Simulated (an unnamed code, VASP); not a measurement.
One calculation of Ga2S5, two programs

Contents of INCAR:

```
SYSTEM = Ga2S5
ALGO = Normal
EDIFF = 1E-6
EDIFFG = -0.04
ENCUT = 600
GGA = PE
IBRION = 2
ISIF = 3
ISMEAR = 0
LASPH = .True.
LCHARG = .False.
LREAL = .False.
LWAVE = .False.
NELM = 100
NSW = 90
PREC = Accurate
SIGMA = 0.1
```

KPOINTS

```
k-points
0
Gamma
  3 3 4
  0 0 0
```

File POSCAR:

```
Ga2S5
1.0
    6.8969246500      0.0000000000      0.0000000000
   -3.4484623300      5.9729119600      0.0000000000
    0.0000000000      0.0000000000      4.1504672900
Ga S
2 5
Direct
    0.3333333300      0.6666666700      0.5000000000
    0.6666666700      0.3333333300      0.5000000000
    0.3333333300      0.6666666700      0.0843278500
    0.0000000000      0.5000000000      0.5000000000
    0.5000000000      0.5000000000      0.5000000000
    0.5000000000      0.0000000000      0.5000000000
    0.6666666700      0.3333333300      0.9156721500
```

Input for the unnamed code:

```yaml
crystal:
  lattice:
    - [6.89692465, 0.0, 0.0]
    - [-3.44846233, 5.97291196, 0.0]
    - [0.0, 0.0, 4.15046729]
  atoms:
    - { symbol: Ga, position: [0.33333333, 0.66666667, 0.5] }
    - { symbol: Ga, position: [0.66666667, 0.33333333, 0.5] }
    - { symbol: S, position: [0.33333333, 0.66666667, 0.08432785] }
    - { symbol: S, position: [0.0, 0.5, 0.5] }
    - { symbol: S, position: [0.5, 0.5, 0.5] }
    - { symbol: S, position: [0.5, 0.0, 0.5] }
    - { symbol: S, position: [0.66666667, 0.33333333, 0.91567215] }
basis:
  ecutwfc: 420
kpoints:
  mp_grid: { grid: [3, 3, 4] }
hamiltonian:
  xc: pbe
scf:
  occupations: { method: gaussian, width: 0.1 }
  lower_state_search: "off"
output:
  forces: true
  stress: true
  eigenvalues: true
relax:
  adjacent_minimum: "off"
  f_tol: 0.04
  max_steps: 70
  cell: { stress_tol: 0.4 }
```

Alike in both runs: task relaxation of cell and atoms; functional PBE; k mesh 3 × 3 × 4; occupations gaussian, width 0.1 eV; no spin polarisation.

|  | VASP | unnamed code |
| --- | --- | --- |
| version | VASP 6.6.1 | unnamed code |
| potentials or method | VASP PAW PBE potentials, release 64 (Ga_d, S), cutoff 600 eV | scalar-relativistic, plane waves, PAW |
| valence electrons in the cell | 56 | 56 |

|  | VASP | unnamed code | unnamed code less VASP |
| --- | --- | --- | --- |
| gap on the k mesh at the Fermi level, each at its own relaxed structure (eV) | none | none | - |
| relaxed volume (Å³/atom) | 33.04 | 32.81 | -0.230 |
| relaxed cell length with the largest relative difference (Å) | 5.448 | 5.427 | -0.0201 |

A gap of «none» marks a metal or a gap that the smearing closes.

The k mesh is coarse, so the values compare programs but aren't converged. Noted on VASP's run: the volume moved by over 15 %.

Cost of the runs:

- unnamed code: 63 s of wall time on 1 thread of an Arm Neoverse V2, started by `dft run input.yaml --threads 1 --pin off --max-ram 2560MiB --backend cpu --events-out ev --progress --plain --runs-dir out`.

Each time is that of a single run on a shared host, so it is rough. The unnamed code's time covers its whole relaxation, of 15 steps. The unnamed code was a development build. These times show the scale of the cost.
